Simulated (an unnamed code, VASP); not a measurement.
**Two plane-wave programs on TaN**

```
CELL_PARAMETERS angstrom
5.14895 0.00000 0.00000
-2.57447 4.45912 0.00000
0.00000 0.00000 2.87551
ATOMIC_POSITIONS crystal
Ta 0.00000 0.00000 0.00000
Ta 0.33333 0.66667 0.50000
Ta 0.66667 0.33333 0.50000
N 0.39340 0.00000 0.00000
N 0.60660 0.60660 0.00000
N 0.00000 0.39340 0.00000
```

Alike in both runs: functional LDA; k mesh 9 × 9 × 12; occupations fermi-dirac, width 0.15 eV; no spin polarisation.

The unnamed code relaxed the structure, and its values are those at the end. VASP's run is a single point on that final structure, the one shown.

|  | VASP | unnamed code |
| --- | --- | --- |
| version | VASP 6.6.1 | unnamed code |
| potentials or method | VASP PAW LDA potentials, release 64 (Ta_sv_GW, N_h) | scalar-relativistic, plane waves, PAW |
| plane-wave cutoff (eV) | 1330 | 420 |
| valence electrons in the cell | 54 | 54 |

VASP gave:

| Quantity | Value |
| --- | --- |
| gap on the k mesh at the Fermi level (eV) | none |
| pressure (GPa) | 1.2 |
| rms of the force components (eV/Å) | 0.004 |

**Question.** Which values does the unnamed code return?

**Answer.** gap on the k mesh at the Fermi level (eV): none; pressure (GPa): 0.0; rms of the force components (eV/Å): 0.000.

The unnamed code warns that its potentials were made for another functional, while VASP's fit it. LDA's correlation is that of Perdew and Zunger in VASP and of Perdew and Wang (1992) in the unnamed code. A gap of «none» marks a metal or a gap that the smearing closes.

Neither program's run includes spin-orbit coupling.

Cost of the runs:

|  | unnamed code | VASP |
| --- | --- | --- |
| wall time | 26 s | not given |
| run on | 4 threads | 1 core |
| processor | Arm Neoverse V1 | Intel Xeon Platinum 8559C (Emerald Rapids) |
| launch command | `dft run input.yaml --threads 4 --pin off --max-ram 10240MiB --backend cpu --events-out ev --progress --plain --runs-dir out` | `mpirun -np 1 vasp_std > vasp.out` |

Each time is that of a single run on a host shared with other jobs, which can slow it. The unnamed code's time covers its whole relaxation, of 5 steps. The unnamed code was a development build. These times show the scale of the cost.
